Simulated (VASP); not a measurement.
# SrMnO2 (P1) in VASP: single point with PBE

Aim: the single point of SrMnO2 with PBE.

Everything below comes from runs of VASP 6.6.1. Logs are shortened: lines on timing, memory, paths and dates and some standing lists are left out, and cuts for length are marked.

### 1 The cell of the first run

The typed cell holds 4 atoms: a = 3.926 Å, b = 3.626 Å, c = 3.831 Å, α = 91.27°, β = 88.60°, γ = 91.61°.

### 2 Single point, PBE

POSCAR

```
SrMnO2
1.0
    3.9254900000     -0.0527060000      0.0469880000
   -0.0527060000      3.6253900000     -0.0409810000
    0.0469880000     -0.0409810000      3.8300900000
Sr Mn O
1 1 2
Direct
    0.0472520000      0.9794990000      0.9618750000
    0.4753370000      0.5286070000      0.4495480000
    0.9351330000      0.4370970000      0.5118380000
    0.5044140000      0.4696700000      0.9780850000
```

INCAR.step1

```
SYSTEM = SrMnO2
PREC     = Accurate       ! precision mode
ENCUT    = 520            ! plane-wave cutoff, eV
EDIFF    = 1E-6           ! SCF threshold, eV
ISMEAR   = -1             ! smearing method
SIGMA    = 0.1            ! smearing width, eV
LREAL    = .False.        ! projectors in reciprocal space
LASPH    = .True.         ! aspherical terms in the spheres
NELM     = 120            ! most SCF steps
ALGO     = Normal         ! electronic algorithm
ISIF     = 2              ! what is computed and relaxed
LWAVE    = .False.        ! write WAVECAR
LCHARG   = .True.         ! write CHGCAR
LMAXMIX  = 4              ! l up to which the mixer works
GGA      = PE             ! functional
NBANDS   = 26             ! bands
GGA_COMPAT= .False.      
NEDOS    = 2001           ! points of the DOS
LORBIT   = 11             ! projections on sites
```

KPOINTS.step1

```
Automatic mesh
0
Gamma
  5 5 5
  0.5 0 0
```

INCAR.step2

```
SYSTEM = SrMnO2
PREC     = Accurate       ! precision mode
ENCUT    = 520            ! plane-wave cutoff, eV
EDIFF    = 1E-6           ! SCF threshold, eV
ISMEAR   = -5             ! smearing method
SIGMA    = 0.1            ! smearing width, eV
LREAL    = .False.        ! projectors in reciprocal space
LASPH    = .True.         ! aspherical terms in the spheres
NELM     = 120            ! most SCF steps
ALGO     = Normal         ! electronic algorithm
ISIF     = 2              ! what is computed and relaxed
LWAVE    = .False.        ! write WAVECAR
LCHARG   = .False.        ! write CHGCAR
LMAXMIX  = 4              ! l up to which the mixer works
GGA      = PE             ! functional
LORBIT   = 11             ! projections on sites
NEDOS    = 1001           ! points of the DOS
ICHARG   = 11             ! starting density
GGA_COMPAT= .False.
```

KPOINTS.step2

```
regular mesh
0
Gamma
  8 8 8
  0 0 0
```

Potentials or basis: VASP PAW PBE potentials, release 64 (Sr_sv, Mn_pv, O).

Launch:

```
$ cat potpaw_PBE.64/Sr_sv/POTCAR potpaw_PBE.64/Mn_pv/POTCAR potpaw_PBE.64/O/POTCAR > POTCAR
$ cp INCAR.step1 INCAR
$ cp KPOINTS.step1 KPOINTS
$ mpirun -np 1 vasp_std > vasp.out
$ cp INCAR.step2 INCAR
$ cp KPOINTS.step2 KPOINTS
$ mpirun -np 1 vasp_std > vasp.out
```

OUTCAR:

```text
SYSTEM = SrMnO2
   PREC = Accurate
   ENCUT = 520
   EDIFF = 1E-6
   ISMEAR = -5
   LREAL = .False.
   LASPH = .True.
   NELM = 120
   ISIF = 2
   GGA = PE
   LORBIT = 11
   ICHARG = 11

 ion  position               nearest neighbor table
   1  0.047  0.979  0.962-   3 2.47   4 2.49   4 2.62   3 2.62   3 2.69   4 2.78   4 2.81   3 2.93
                             2 3.03   2 3.07   2 3.17   2 3.23   2 3.31   2 3.38   2 3.52   2 3.67
   2  0.475  0.529  0.450-   4 1.82   3 1.87   4 2.05   3 2.15   1 3.03   1 3.07   1 3.17   1 3.23
                             1 3.31   1 3.38   1 3.52   1 3.67
   3  0.935  0.437  0.512-   2 1.87   2 2.15   1 2.47   1 2.62   1 2.69   1 2.93
   4  0.504  0.470  0.978-   2 1.82   2 2.05   1 2.49   1 2.62   1 2.78   1 2.81

  LATTYP: Found a triclinic cell.
 ALAT       =     3.6260046907
 B/A-ratio  =     1.4384638018
 C/A-ratio  =     1.0827688702
 COS(alpha) =     0.0016272517
 COS(beta)  =     0.0280906258
 COS(gamma) =     0.6789002922

  Lattice vectors:

 A1 = (   0.0527060000,  -3.6253900000,   0.0409810000)
 A2 = (   0.0057180000,  -3.5844090000,  -3.7891090000)
 A3 = (   3.9254900000,  -0.0527060000,   0.0469880000)

Analysis of symmetry for initial positions (statically):
=====================================================================
 Subroutine PRICEL returns:
 Original cell was already a primitive cell.

 Routine SETGRP: Setting up the symmetry group for a
 triclinic supercell.

 Subroutine GETGRP returns: Found  1 space group operations
 (whereof  1 operations were pure point group operations)
 out of a pool of  2 trial point group operations.

The static configuration has the point symmetry C_1 .

Analysis of symmetry for dynamics (positions and initial velocities):
=====================================================================
 Subroutine PRICEL returns:
 Original cell was already a primitive cell.

 Routine SETGRP: Setting up the symmetry group for a
 triclinic supercell.

 Subroutine GETGRP returns: Found  1 space group operations
 (whereof  1 operations were pure point group operations)
 out of a pool of  2 trial point group operations.

The dynamic configuration has the point symmetry C_1 .

 Subroutine INISYM returns: Found  1 space group operations
 (whereof  1 operations are pure point group operations),
 and found     1 'primitive' translations

----------------------------------------------------------------------------------------

                                     Primitive cell

  volume of cell :      54.4826

  direct lattice vectors                    reciprocal lattice vectors
     3.925490000 -0.052706000  0.046988000     0.254831493  0.003669850 -0.003087037
    -0.052706000  3.625390000 -0.040981000     0.003669850  0.275918609  0.002907238
     0.046988000 -0.040981000  3.830090000    -0.003087037  0.002907238  0.261159449

  length of vectors
     3.926125002  3.626004691  3.830597437     0.254876612  0.275958327  0.261193874

  position of ions in fractional coordinates (direct lattice)
     0.047252000  0.979499000  0.961875000
     0.475337000  0.528607000  0.449548000
     0.935133000  0.437097000  0.511838000
     0.504414000  0.469670000  0.978085000

  ion indices of the primitive-cell ions
   primitive index   ion index
                 1           1
                 2           2
                 3           3
                 4           4

----------------------------------------------------------------------------------------

 KPOINTS: regular mesh

Automatic generation of k-mesh.
 Grid dimensions read from file:
 generate k-points for:    8    8    8

 Generating k-lattice:

  Cartesian coordinates                     Fractional coordinates (reciprocal lattice)
     0.031853937  0.000458731 -0.000385880     0.125000000  0.000000000 -0.000000000
     0.000458731  0.034489826  0.000363405     0.000000000  0.125000000  0.000000000
    -0.000385880  0.000363405  0.032644931     0.000000000 -0.000000000  0.125000000

  Length of vectors
     0.031859576  0.034494791  0.032649234

  Shift w.r.t. Gamma in fractional coordinates (k-lattice)
     0.000000000  0.000000000  0.000000000

 TETIRR: Found   1536 inequivalent tetrahedra from     3072

 Subroutine IBZKPT returns following result:
 ===========================================

 Found    260 irreducible k-points:

 Following reciprocal coordinates:
            Coordinates               Weight
  0.000000  0.000000  0.000000      1.000000
  0.125000  0.000000  0.000000      2.000000
  0.250000  0.000000  0.000000      2.000000
  0.375000  0.000000  0.000000      2.000000
  0.500000  0.000000  0.000000      1.000000
 -0.000000  0.125000 -0.000000      2.000000
[... 16 lines left out ...]
  0.125000  0.375000  0.000000      2.000000
  0.250000  0.375000 -0.000000      2.000000
 [... further k-points ...]
   k-points           NKPTS =    260   k-points in BZ     NKDIM =    260   number of bands    NBANDS=     21
   number of dos      NEDOS =   1001   number of ions     NIONS =      4
   total plane-waves  NPLWV =  23520
   dimension x,y,z NGX =    30 NGY =   28 NGZ =   28
   dimension x,y,z NGXF=    60 NGYF=   56 NGZF=   56
   ions per type =               1   1   2
   NGX,Y,Z   is equivalent  to a cutoff of  12.70, 12.84, 12.15 a.u.
   NGXF,Y,Z  is equivalent  to a cutoff of  25.41, 25.68, 24.30 a.u.
 SYSTEM =  SrMnO2
   PREC   = accura    normal or accurate (medium, high low for compatibility)
   ISTART =      0    job   : 0-new  1-cont  2-samecut
   ICHARG =     11    charge: 1-file 2-atom 10-const
   ISPIN  =      1    spin polarized calculation?
   LNONCOLLINEAR =      F non collinear calculations
   LSORBIT =      F    spin-orbit coupling
   LASPH  =      T    aspherical Exc in radial PAW
   ENCUT  =  520.0 eV  38.22 Ry    6.18 a.u.   7.30  6.74  7.12*2*pi/ulx,y,z
   NELM   =    120;   NELMIN=  2; NELMDL=  0     # of ELM steps
   EDIFF  = 0.1E-05   stopping-criterion for ELM
   LREAL  =      F    real-space projection
   EDIFFG = 0.1E-04   stopping-criterion for IOM
   NSW    =      0    number of steps for IOM
   IBRION =     -1    ionic relax: 0-MD 1-quasi-New 2-CG
   NFREE  =      0    steps in history (QN), initial steepest desc. (CG)
   ISIF   =      2    stress and relaxation
   ISYM   =      2    0-nonsym 1-usesym 2-fastsym
   POTIM  = 0.5000    time-step for ionic-motion
   TEBEG  =    0.0;   TEEND  =   0.0 temperature during run
   PSTRESS=    0.0 pullay stress
   NELECT =      35.0000    total number of electrons
   NUPDOWN=      -1.0000    fix difference up-down
   EMIN   =  10.00;   EMAX   =-10.00  energy-range for DOS
   EFERMI =   0.00;   METHOD = LEGACY
   ISMEAR =    -5;   SIGMA  =   0.10  broadening in eV -4-tet -1-fermi 0-gaus
   EFERMI_NEDOS =   21; number of points for ismear=-14 and -15
   IALGO  =     38    algorithm
   IMIX   =      4    mixing-type and parameters
     AMIX     =   0.40;   BMIX     =  1.00
     AMIX_MAG =   1.60;   BMIX_MAG =  1.00
  volume/ion in A,a.u.               =      13.62        91.92
  Fermi-wavevector in a.u.,A,eV,Ry     =   1.412575  2.669379 27.148628  1.995368
  Thomas-Fermi vector in A             =   2.534309
   LORBIT       =     11    0 simple, 1 ext, 2 COOP (PROOUT), +10 PAW based schemes
   GGA     = PE    functional components
   LHFCALC =     F    Hartree Fock is set to
   AEXX    =    0.0000 exact exchange contribution
   IVDW    =     0    specifies the selected vdW correction
   LEPSILON=     F    determine dielectric tensor
   LRPA    =     F    only Hartree local field effects (RPA)
 non-spin polarized calculation
 Fermi weights with tetrahedron method with Bloechl corrections
  energy-cutoff  :      520.00
  volume of cell :       54.48
 maximum number of plane-waves:      1484
 NGX is ok and might be reduce to    30

 number of electron      35.0000010 magnetization

 Free energy of the ion-electron system (eV)
  ---------------------------------------------------
  ext. energy  EPLUGINS =         0.00000000
  ---------------------------------------------------
  free energy    TOTEN  =       -26.92553268 eV

  energy without entropy =      -26.92553268  energy(sigma->0) =      -26.92553268

 E-fermi :   5.0217     XC(G=0): -10.9655

 val. band max:        5.0437719170   @ k =  -0.3750  -0.2500   0.3750
 cond. band min:       4.9891456317   @ k =   0.2500   0.2500   0.2500
 fundamental gap:     -0.0546262853
 Fermi energy:         5.0217397350

 k-point     1 :       0.0000    0.0000    0.0000
  band No.  band energies     occupation
      1     -43.5790      2.00000
      2     -43.4092      2.00000
      3     -42.7398      2.00000
      4     -29.3408      2.00000
      5     -14.3611      2.00000
      6     -13.3317      2.00000
[... 13 lines left out ...]
     20       5.7543      0.00000
     21       7.2217      0.00000

 k-point     2 :       0.1250    0.0000    0.0000
  band No.  band energies     occupation
      1     -43.5790      2.00000
      2     -43.4099      2.00000
      3     -42.7398      2.00000
      4     -29.3373      2.00000
      5     -14.3888      2.00000
      6     -13.3421      2.00000
[... 13 lines left out ...]
     20       6.0152      0.00000
     21       7.3409      0.00000

 k-point     3 :       0.2500    0.0000    0.0000
  band No.  band energies     occupation
      1     -43.5790      2.00000
      2     -43.4116      2.00000
      3     -42.7397      2.00000
      4     -29.3290      2.00000
      5     -14.4662      2.00000
      6     -13.3416      2.00000
[... 13 lines left out ...]
     20       6.2348      0.00000
     21       7.6568      0.00000
[... 457 lines left out ...]
 k-point    23 :       0.1250    0.3750    0.0000
  band No.  band energies     occupation
      1     -43.5786      2.00000
      2     -43.4096      2.00000
      3     -42.7443      2.00000
      4     -29.2904      2.00000
      5     -14.8248      2.00000
      6     -13.2687      2.00000
[... 13 lines left out ...]
     20       6.0835      0.00000
     21       7.8839      0.00000

 k-point    24 :       0.2500    0.3750   -0.0000
  band No.  band energies     occupation
      1     -43.5787      2.00000
      2     -43.4112      2.00000
      3     -42.7442      2.00000
      4     -29.2839      2.00000
      5     -14.6484      2.00000
      6     -13.4135      2.00000
[... 13 lines left out ...]
     20       6.3438      0.00000
     21       8.0560      0.00000

 [... further k-points ...]

------------------------ aborting loop because EDIFF is reached ----------------------------------------

  FORCE on cell =-STRESS in cart. coord.  units (eV):
  Direction    XX          YY          ZZ          XY          YZ          ZX
  --------------------------------------------------------------------------------------
  -------------------------------------------------------------------------------------
  Total       -1.6742556     -1.0831335     -1.0153846      0.3345762      0.6971255     -1.0690025
  in kB      -49.2350369    -31.8518366    -29.8595384      9.8389237     20.5004537    -31.4362864
  external PRESSURE =     -36.9821373 kB  Pullay stress =       0.0000000 kB

 VOLUME and BASIS-vectors are now :
 -----------------------------------------------------------------------------
  energy-cutoff  :      520.00
  volume of cell :       54.48
      direct lattice vectors                 reciprocal lattice vectors
     3.925490000 -0.052706000  0.046988000     0.254831493  0.003669850 -0.003087037
    -0.052706000  3.625390000 -0.040981000     0.003669850  0.275918609  0.002907238
     0.046988000 -0.040981000  3.830090000    -0.003087037  0.002907238  0.261159449

 POSITION                                       TOTAL-FORCE (eV/Angst)
 -----------------------------------------------------------------------------------
      0.17906      3.50916      3.64615        -1.247551      0.033655      0.268773
      1.85919      1.87293      1.72248         0.447439     -2.833632      1.314793
      3.67187      1.51438      1.98641         1.854359      1.340600     -1.281030
      2.00128      1.63607      3.75061        -1.054247      1.459377     -0.302536
 -----------------------------------------------------------------------------------
    total drift:                               -0.000035     -0.009672     -0.008966

  FREE ENERGIE OF THE ION-ELECTRON SYSTEM (eV)
  ---------------------------------------------------
  free  energy   TOTEN  =       -26.9255326834 eV

  energy  without entropy=      -26.9255326834  energy(sigma->0) =      -26.92553268

 total charge

# of ion       s       p       d       tot
------------------------------------------
    1        2.010   5.805   0.272   8.086
    2        0.313   6.288   5.119  11.720
    3        1.564   3.414   0.000   4.978
    4        1.565   3.424   0.000   4.989
--------------------------------------------------
tot          5.453  18.930   5.390  29.773
```

Run time: 4 min. Hardware: 1 thread of Intel Xeon 8481C, shared host; peak memory 0.41 GiB.

Results:

- Valence electrons inside the program's atomic spheres: Sr 8.09; Mn 11.72; O 4.98, 4.99

Levels at points of the mesh, in eV from the Fermi level:
| k point | band 13 | band 14 | band 15 | band 16 | band 17 | band 18 | band 19 | band 20 | band 21 |
| --- | --- | --- | --- | --- | --- | --- | --- | --- | --- |
| (0.00, 0.00, 0.00) | -3.50 | -3.19 | -2.82 | -1.76 | -0.78 | -0.45 | -0.06 | 0.73 | 2.20 |
| (0.50, 0.00, 0.00) | -4.45 | -3.64 | -3.48 | -1.32 | -0.48 | -0.06 | 0.18 | 1.21 | 3.29 |
| (0.00, 0.50, 0.00) | -4.25 | -3.58 | -2.84 | -0.98 | -0.63 | -0.19 | 0.13 | 0.76 | 2.93 |
| (0.50, 0.50, 0.00) | -4.18 | -4.03 | -3.61 | -0.88 | -0.01 | 0.16 | 0.35 | 1.27 | 3.04 |
| (0.00, 0.00, 0.50) | -4.30 | -4.08 | -3.64 | -1.24 | -0.35 | 0.34 | 0.52 | 1.42 | 3.26 |
| (0.50, 0.00, 0.50) | -4.82 | -4.22 | -2.05 | -1.66 | 0.23 | 0.38 | 0.54 | 3.25 | 4.39 |
| (0.00, 0.50, 0.50) | -4.45 | -4.01 | -2.86 | -0.59 | 0.24 | 0.37 | 0.49 | 1.62 | 3.05 |
| (0.50, 0.50, 0.50) | -4.57 | -4.16 | -2.01 | -0.16 | 0.29 | 0.37 | 0.59 | 0.98 | 3.38 |

Caveat: an odd number of electrons without spin polarisation forces a metal; a magnetic or distorted state may lie lower; the run has no spin polarisation; semilocal functionals often make such compounds metallic where correlation or magnetic order opens a gap, which also shifts bond lengths. Spin polarisation is off, so any magnetic state and its effect on volume and gap are missing.
